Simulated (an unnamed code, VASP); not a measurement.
# FeIBr: VASP beside the unnamed code

The input INCAR:

```
ALGO     = Normal         # electronic algorithm
DIPOL    = 0.5 0.5 0.295
EDIFF    = 1E-6           # SCF threshold, eV
ENCUT    = 520            # plane-wave cutoff, eV
GGA      = PE             # functional
IDIPOL   = 3            
ISIF     = 2              # what is computed and relaxed
ISMEAR   = 0              # smearing method
LASPH    = T              # aspherical terms in the spheres
LCHARG   = T              # write CHGCAR
LDIPOL   = T            
LELF     = T              # ELF
LREAL    = F              # projectors in reciprocal space
LVACPOTAV= T            
LVHAR    = T            
LWAVE    = F              # write WAVECAR
NBANDS   = 18             # bands
NELM     = 80             # most SCF steps
PREC     = Accurate       # precision mode
SIGMA    = 0.01           # smearing width, eV
```

Contents of KPOINTS:

```
k-points
0
Gamma
  12 12 1
```

POSCAR

```
FeIBr
1.0
    3.6482798304      0.0000000000      0.0000000000
   -1.8241399152      3.1595030132      0.0000000000
    0.0000000000      0.0000000000     30.5051164816
Fe Br I
1 1 1
Direct
    0.3333333333      0.6666666667      0.2906702253
    0.6666666667      0.3333333333      0.3486906737
    0.6666666667      0.3333333333      0.2457365244
```

Input for the unnamed code:

```yaml
crystal:
  lattice:
    - [3.6482798304, 0.0, 0.0]
    - [-1.8241399152, 3.1595030132, 0.0]
    - [0.0, 0.0, 30.5051164816]
  atoms:
    - { symbol: Fe, position: [0.3333333333, 0.6666666667, 0.2906702253] }
    - { symbol: Br, position: [0.6666666667, 0.3333333333, 0.3486906737] }
    - { symbol: I, position: [0.6666666667, 0.3333333333, 0.2457365244] }
  periodic: [true, true, false]
kpoints:
  mp_grid: { grid: [12, 12, 1] }
  band_path:
    path:
      - [0.0, 0.0, 0.0]
      - [0.5, 0.0, 0.0]
      - [0.3333333333, 0.3333333333, 0.0]
      - [0.166667, 0.171875, 0.0]
    npoints: 1
hamiltonian:
  xc: pbe
scf:
  occupations: { method: fixed }
  n_extra_bands: 4
output:
  forces: true
  stress: true
  eigenvalues: true
```

Alike in both runs: task single point; functional PBE; k mesh 12 × 12 × 1; no spin polarisation.

```csv
,VASP,unnamed code
version,VASP 6.6.1,unnamed code
potentials or method,"VASP PAW PBE potentials, release 64 (Fe, Br, I)","plane waves, PAW"
plane-wave cutoff (eV),520,420
occupations,"gaussian, width 0.01 eV",fixed
valence electrons in the cell,22,40
```

The unnamed code gave:

```
gap on the k mesh at the Fermi level (eV) : 0.19
rms of the force components (eV/Å)        : 0.176
```

Question: What did VASP give for the same quantities?

Answer: gap on the k mesh at the Fermi level (eV): 0.19; rms of the force components (eV/Å): 0.173.

Atom by atom the forces differ by 0.004 eV/Å (rms over components). VASP's potentials hold 22 valence electrons a cell and the unnamed code's 40, so a difference there can come from the potentials and not from the codes.

Neither program's run includes spin-orbit coupling.

Cost of the runs:

- unnamed code: 11 s of wall time on 2 threads of an Arm Neoverse V2, started by `dft run input.yaml --threads 2 --pin off --max-ram 2764MiB --backend cpu --events-out ev --progress --plain --runs-dir out`.

Each time is that of a single run on a host shared with other jobs, which can slow it. A run may also have computed things that aren't shown. The unnamed code was a development build. These times show the scale of the cost.
